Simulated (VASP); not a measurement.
Set up this calculation in VASP 6.6.1, as the native input.

| Property | Result |
| --- | --- |
| Task | single point |
| Functional | PBE |
| Potentials or basis | VASP PAW PBE potentials, release 64 (Nd_3, Si, I), 4f in core |
| Cutoff | 500 eV |
| k mesh | 2 × 2 × 3 |
| Occupations | gaussian, width 0.15 eV |
| Spin | no spin polarisation |
| Dipole correction | no |
| Mended | yes |
| Further INCAR settings | ALGO = Normal; EDIFF = 1e-06; NBANDS = 33 |

The structure of Nd3Si2I lies in POSCAR:

```
Nd3Si2I
1.0
    7.6961463196      0.0000000000      0.0000000000
   -3.8480731598      6.6650582240      0.0000000000
    0.0000000000      0.0000000000      3.9442796004
Nd Si I
3 2 1
Direct
    0.5000000000      0.0000000000      0.5000000000
    0.0000000000      0.5000000000      0.5000000000
    0.5000000000      0.5000000000      0.5000000000
    0.6666666667      0.3333333333      0.0000000000
    0.3333333333      0.6666666667      0.0000000000
    0.0000000000      0.0000000000      0.0000000000
```

The cell was built from a structure type or drawn by symmetry, and may not be a known phase.

These files were run (other wordings do the same):

INCAR

```
PREC = Accurate
ENCUT = 500
EDIFF = 1E-6
ISMEAR = 0
SIGMA = 0.15
LREAL = F
LASPH = T
NELM = 200
ALGO = Normal
ISIF = 2
LWAVE = F
LCHARG = F
GGA = PE
NBANDS = 33
GGA_COMPAT = F
LMAXMIX = 6
```

KPOINTS

```
regular mesh
0
Gamma
  2 2 3
```

Potentials or basis: VASP PAW PBE potentials, release 64 (Nd_3, Si, I), 4f in core.

Run with:

```bash
$ cat potpaw_PBE.64/Nd_3/POTCAR potpaw_PBE.64/Si/POTCAR potpaw_PBE.64/I/POTCAR > POTCAR
$ mpirun -np 1 vasp_std > vasp.out
```

It gave:

```yaml
Pressure: 0.6 GPa
Band_gap_on_the_k_mesh: zero (filled and empty bands overlap)
```

Caveat: the k points lie up to 0.53 Å⁻¹ apart; spin-orbit coupling is left out, which moves the levels of the heavy elements; the 4f electrons are frozen in the core, so they carry no moment and show no levels; the run has no spin polarisation.

Run time: 34 s on 1 thread of AMD EPYC 7R13 Processor (Zen 3) (shared host), peak memory 0.26 GiB.
